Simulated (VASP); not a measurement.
A run of VASP 6.6.1 is set up as follows.

The input INCAR:

```
  ALGO = Normal
  EDIFF = 1E-6
  ENCUT = 500
  GGA = PE
  GGA_COMPAT = False
  ISIF = 2
  ISMEAR = 0
  LASPH = True
  LCHARG = False
  LREAL = False
  LWAVE = False
  NBANDS = 38
  NELM = 120
  PREC = Accurate
  SIGMA = 0.2
```

KPOINTS

```
k-points
0
Gamma
  4 4 4
```

The input POSCAR:

```
AlMoW3
1.0
    4.7071633031      0.0000000000      0.0000000000
    0.0000000000      4.7071633031      0.0000000000
    0.0000000000      0.0000000000      4.7071633031
Al Mo W
1 1 3
Direct
    0.5000000000      0.5000000000      0.5000000000
    0.0000000000      0.0000000000      0.0000000000
    0.5000000000      0.0000000000      0.0000000000
    0.0000000000      0.5000000000      0.0000000000
    0.0000000000      0.0000000000      0.5000000000
```

Potentials or basis: VASP PAW PBE potentials, release 64 (Al, Mo_sv, W_sv).

Run with:

```sh
$ cat potpaw_PBE.64/Al/POTCAR potpaw_PBE.64/Mo_sv/POTCAR potpaw_PBE.64/W_sv/POTCAR > POTCAR
$ mpirun -np 1 vasp_std > vasp.out
```

Problem. Predict the pressure.

Solution. 1.5 GPa.

Problem. What does it give for the band gap on the k mesh?

Solution. Zero (an odd number of electrons rules out a gap without spin polarisation).

Caveat: spin-orbit coupling is left out, which moves the levels of the heavy elements.

The PBE single point behind this (5 atoms in its input) took 18 s of wall time on one MPI rank of Intel Xeon 8481C. The host was shared, so the time is rough.
